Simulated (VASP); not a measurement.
# ReC6 (Im-3m) in VASP: single point with PBE

Aim: the single point of ReC6 with PBE.

All numbers are computed with VASP 6.6.1; they aren't measurements. Logs are shortened: lines on timing, memory, paths and dates and some standing lists are left out, and cuts for length are marked.

### Step 1. The cell of the first run

The structure is cubic, space group Im-3m (No. 229). Conventional cell: a = 6.300 Å, b = 6.300 Å, c = 6.300 Å, α = 90.00°, β = 90.00°, γ = 90.00°. Re (site symmetry m-3m) has 6 C at 1.82 Å within 2.4 Å. Within 2.4 Å of C (site symmetry 4mm) lie 1 Re at 1.82 Å.

The cell was generated, and may not be a known phase.

### Step 2. Single point, PBE

Contents of INCAR:

```
SYSTEM = ReC6
PREC = Accurate ; ENCUT = 600
EDIFF = 1E-6 ; ISMEAR = 0
SIGMA = 0.1 ; LREAL = .False.
LASPH = .True. ; NELM = 120
ALGO = Normal ; ISIF = 2
LWAVE = .False. ; LCHARG = .False.
GGA = PE ; NBANDS = 24
GGA_COMPAT = .False.
```

Contents of KPOINTS:

```
regular mesh
0
Gamma
  4 4 4
  0 0 0
```

Contents of POSCAR:

```
ReC6
1.0
   -3.1500903700      3.1500903700      3.1500903700
    3.1500903700     -3.1500903700      3.1500903700
    3.1500903700      3.1500903700     -3.1500903700
Re C
1 6
Direct
    0.0000000000      0.0000000000      0.0000000000
    0.7106712500      0.7106712500      0.0000000000
    0.2893287500      0.2893287500      0.0000000000
    0.0000000000      0.2893287500      0.2893287500
    0.0000000000      0.7106712500      0.7106712500
    0.7106712500      0.0000000000      0.7106712500
    0.2893287500      0.0000000000      0.2893287500
```

Potentials or basis: VASP PAW PBE potentials, release 64 (Re, C).

The run is started by

```bash
$ cat potpaw_PBE.64/Re/POTCAR potpaw_PBE.64/C/POTCAR > POTCAR
$ mpirun -np 1 vasp_std > vasp.out
```

OUTCAR:

```text
SYSTEM = ReC6
   PREC = Accurate
   ENCUT = 600
   EDIFF = 1E-6
   ISMEAR = 0
   LREAL = .False.
   LASPH = .True.
   NELM = 120
   ISIF = 2
   GGA = PE

 ion  position               nearest neighbor table
   1  0.000  0.000  0.000-   2 1.82   3 1.82   4 1.82   5 1.82   6 1.82   7 1.82
   2  0.711  0.711  0.000-   1 1.82
   3  0.289  0.289  0.000-   1 1.82
   4  0.000  0.289  0.289-   1 1.82
   5  0.000  0.711  0.711-   1 1.82
   6  0.711  0.000  0.711-   1 1.82
   7  0.289  0.000  0.289-   1 1.82

  LATTYP: Found a body centered cubic cell.
 ALAT       =     6.3001807400

  Lattice vectors:

 A1 = (  -3.1500903700,   3.1500903700,   3.1500903700)
 A2 = (   3.1500903700,  -3.1500903700,   3.1500903700)
 A3 = (   3.1500903700,   3.1500903700,  -3.1500903700)

Analysis of symmetry for initial positions (statically):
=====================================================================
 Subroutine PRICEL returns:
 Original cell was already a primitive cell.

 Routine SETGRP: Setting up the symmetry group for a
 body centered cubic supercell.

 Subroutine GETGRP returns: Found 48 space group operations
 (whereof 48 operations were pure point group operations)
 out of a pool of 48 trial point group operations.

The static configuration has the point symmetry O_h .

Analysis of symmetry for dynamics (positions and initial velocities):
=====================================================================
 Subroutine PRICEL returns:
 Original cell was already a primitive cell.

 Routine SETGRP: Setting up the symmetry group for a
 body centered cubic supercell.

 Subroutine GETGRP returns: Found 48 space group operations
 (whereof 48 operations were pure point group operations)
 out of a pool of 48 trial point group operations.

The dynamic configuration has the point symmetry O_h .

 Subroutine INISYM returns: Found 48 space group operations
 (whereof 48 operations are pure point group operations),
 and found     1 'primitive' translations

----------------------------------------------------------------------------------------

                                     Primitive cell

  volume of cell :     125.0343

  direct lattice vectors                    reciprocal lattice vectors
    -3.150090370  3.150090370  3.150090370     0.000000000  0.158725605  0.158725605
[... 80 lines left out ...]
   LREAL  =      F    real-space projection
   EDIFFG = 0.1E-04   stopping-criterion for IOM
   NSW    =      0    number of steps for IOM
   IBRION =     -1    ionic relax: 0-MD 1-quasi-New 2-CG
   NFREE  =      0    steps in history (QN), initial steepest desc. (CG)
   ISIF   =      2    stress and relaxation
   ISYM   =      2    0-nonsym 1-usesym 2-fastsym
   POTIM  = 0.5000    time-step for ionic-motion
   TEBEG  =    0.0;   TEEND  =   0.0 temperature during run
   PSTRESS=    0.0 pullay stress
   NELECT =      31.0000    total number of electrons
   NUPDOWN=      -1.0000    fix difference up-down
   EMIN   =  10.00;   EMAX   =-10.00  energy-range for DOS
   EFERMI =   0.00;   METHOD = LEGACY
   ISMEAR =     0;   SIGMA  =   0.10  broadening in eV -4-tet -1-fermi 0-gaus
   EFERMI_NEDOS =   21; number of points for ismear=-14 and -15
   IALGO  =     38    algorithm
   IMIX   =      4    mixing-type and parameters
     AMIX     =   0.40;   BMIX     =  1.00
     AMIX_MAG =   1.60;   BMIX_MAG =  1.00
  volume/ion in A,a.u.               =      17.86       120.54
  Fermi-wavevector in a.u.,A,eV,Ry     =   1.028456  1.943500 14.391178  1.057722
  Thomas-Fermi vector in A             =   2.162453
   LORBIT       =      0    0 simple, 1 ext, 2 COOP (PROOUT), +10 PAW based schemes
   GGA     = PE    functional components
   LHFCALC =     F    Hartree Fock is set to
   AEXX    =    0.0000 exact exchange contribution
   IVDW    =     0    specifies the selected vdW correction
   LEPSILON=     F    determine dielectric tensor
   LRPA    =     F    only Hartree local field effects (RPA)
 non-spin polarized calculation
 Gauss-broadening in eV      SIGMA  =   0.10
  energy-cutoff  :      600.00
  volume of cell :      125.03
 maximum number of plane-waves:      4205
 NGX is ok and might be reduce to    48

 number of electron      31.0000000 magnetization

 Free energy of the ion-electron system (eV)
  ---------------------------------------------------
  ext. energy  EPLUGINS =         0.00000000
  ---------------------------------------------------
  free energy    TOTEN  =       -34.88285324 eV

  energy without entropy =      -34.86088779  energy(sigma->0) =      -34.87187051

 E-fermi :   0.1657     XC(G=0):  -8.4369

 val. band max:        0.0816645741   @ k =   0.2500   0.0000   0.0000
 cond. band min:       0.1892700536   @ k =   0.2500   0.0000   0.0000
 fundamental gap:      0.1076054795
 Fermi energy:         0.1656976665

 k-point     1 :       0.0000    0.0000    0.0000
  band No.  band energies     occupation
      1     -12.4845      2.00000
      2     -10.8100      2.00000
      3     -10.8100      2.00000
      4      -8.0785      2.00000
      5      -8.0785      2.00000
      6      -8.0785      2.00000
[... 205 lines left out ...]
     23       2.5199      0.00000
     24       2.5199      0.00000

------------------------ aborting loop because EDIFF is reached ----------------------------------------

  FORCE on cell =-STRESS in cart. coord.  units (eV):
  Direction    XX          YY          ZZ          XY          YZ          ZX
  --------------------------------------------------------------------------------------
  -------------------------------------------------------------------------------------
  Total       19.7254976     19.7254976     19.7254976      0.0000000      0.0000000      0.0000000
  in kB      252.7606826    252.7606826    252.7606826      0.0000000      0.0000000      0.0000000
  external PRESSURE =     252.7606826 kB  Pullay stress =       0.0000000 kB

 VOLUME and BASIS-vectors are now :
 -----------------------------------------------------------------------------
  energy-cutoff  :      600.00
  volume of cell :      125.03
      direct lattice vectors                 reciprocal lattice vectors
    -3.150090370  3.150090370  3.150090370     0.000000000  0.158725605  0.158725605
     3.150090370 -3.150090370  3.150090370     0.158725605  0.000000000  0.158725605
     3.150090370  3.150090370 -3.150090370     0.158725605  0.158725605  0.000000000

 POSITION                                       TOTAL-FORCE (eV/Angst)
 -----------------------------------------------------------------------------------
      0.00000      0.00000      0.00000         0.000000      0.000000      0.000000
      0.00000      0.00000      4.47736        -0.000000      0.000000     -6.456140
      0.00000      0.00000      1.82282        -0.000000      0.000000      6.456140
      1.82282      0.00000      0.00000         6.456140      0.000000      0.000000
      4.47736      0.00000      0.00000        -6.456140      0.000000      0.000000
      0.00000      4.47736      0.00000         0.000000     -6.456140      0.000000
      0.00000      1.82282      0.00000         0.000000      6.456140      0.000000
 -----------------------------------------------------------------------------------
    total drift:                               -0.000000     -0.000000      0.000000

  FREE ENERGIE OF THE ION-ELECTRON SYSTEM (eV)
  ---------------------------------------------------
  free  energy   TOTEN  =       -34.8828532370 eV

  energy  without entropy=      -34.8608877908  energy(sigma->0) =      -34.87187051
```

It took 46 s on 1 thread of Intel Xeon 8481C, shared host; peak memory 0.32 GiB.

Results:

```yaml
Free_energy: -34.8829 eV
Pressure: 25.3 GPa
Largest_force: 6.456 eV/Å
Band_gap_on_the_k_mesh: zero (an odd number of electrons rules out a gap without spin polarisation)
```

Forces in eV/Å, atoms in the order of the input:
```
Re   0.000  0.000  0.000
C    0.000  0.000 -6.456
C    0.000  0.000  6.456
C    6.456  0.000  0.000
C   -6.456  0.000  0.000
C    0.000 -6.456  0.000
C    0.000  6.456  0.000
```

Caveat: the cell stands under pressure; spin-orbit coupling is left out, which moves the levels of the heavy elements; an odd number of electrons without spin polarisation forces a metal; a magnetic or distorted state may lie lower.

The gap in the log of VASP goes by the Fermi energy; the results here count the filled bands.